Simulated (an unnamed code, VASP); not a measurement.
Two plane-wave programs on Bi

INCAR

```
SYSTEM = Bi
PREC = Accurate ; ENCUT = 500
EDIFF = 1E-6 ; ISMEAR = -1
SIGMA = 0.1 ; LREAL = .FALSE.
LASPH = .TRUE. ; NELM = 120
ALGO = Normal ; ISIF = 2
LWAVE = .FALSE. ; LCHARG = .FALSE.
GGA = RP ; NBANDS = 22
GGA_COMPAT = .FALSE.
```

File KPOINTS:

```
Automatic mesh
0
G
  14 14 14
  0 0 0
```

File POSCAR:

```
Bi
1.0
    2.2068808194      1.2741432351      4.0571822426
   -2.2068808194      1.2741432351      4.0571822426
    0.0000000000     -2.5482864703      4.0571822425
Bi
2
Direct
    0.2307775109      0.2307775109      0.2307775109
    0.7692224891      0.7692224891      0.7692224891
```

Input for the unnamed code:

```yaml
crystal:
  lattice:
    - [2.2068808194, 1.2741432351, 4.0571822426]
    - [-2.2068808194, 1.2741432351, 4.0571822426]
    - [0.0, -2.5482864703, 4.0571822425]
  atoms:
    - { symbol: Bi, position: [0.2307775109, 0.2307775109, 0.2307775109] }
    - { symbol: Bi, position: [0.7692224891, 0.7692224891, 0.7692224891] }
hamiltonian:
  xc: rpbe
  pseudopotentials:
    kind: paw
    paw:
      Bi: "pseudopotentials/Bi.paw"
basis:
  ecutwfc: 420
  fft_grid_basis: typed
kpoints:
  mp_grid: { grid: [14, 14, 14], shift: [0, 0, 0] }
magnetization:
  spin_polarized: false
scf:
  occupations: { method: fermi_dirac, width: 0.1 }
output:
  stress: true
```

Alike in both runs: task single point; functional RPBE; k mesh 14 × 14 × 14; occupations fermi-dirac, width 0.1 eV; no spin polarisation.

```csv
,VASP,unnamed code
version,VASP 6.6.1,unnamed code
potentials or method,"VASP PAW PBE potentials, release 64 (Bi_d)","plane waves (420 eV) with PAW, scalar-relativistic"
plane-wave cutoff (eV),500,420
valence electrons in the cell,30,30
```

```csv
,VASP,unnamed code,unnamed code less VASP
pressure (GPa),6.4,6.4,+0.04
"traceless stress, the component that is largest in VASP (GPa)",-0.83,-0.83,+0.002
```

VASP's potentials were made for PBE, not for RPBE. With one functional, cell and mesh, what is left measures potentials, basis and numerics.

Spin-orbit coupling is off throughout.
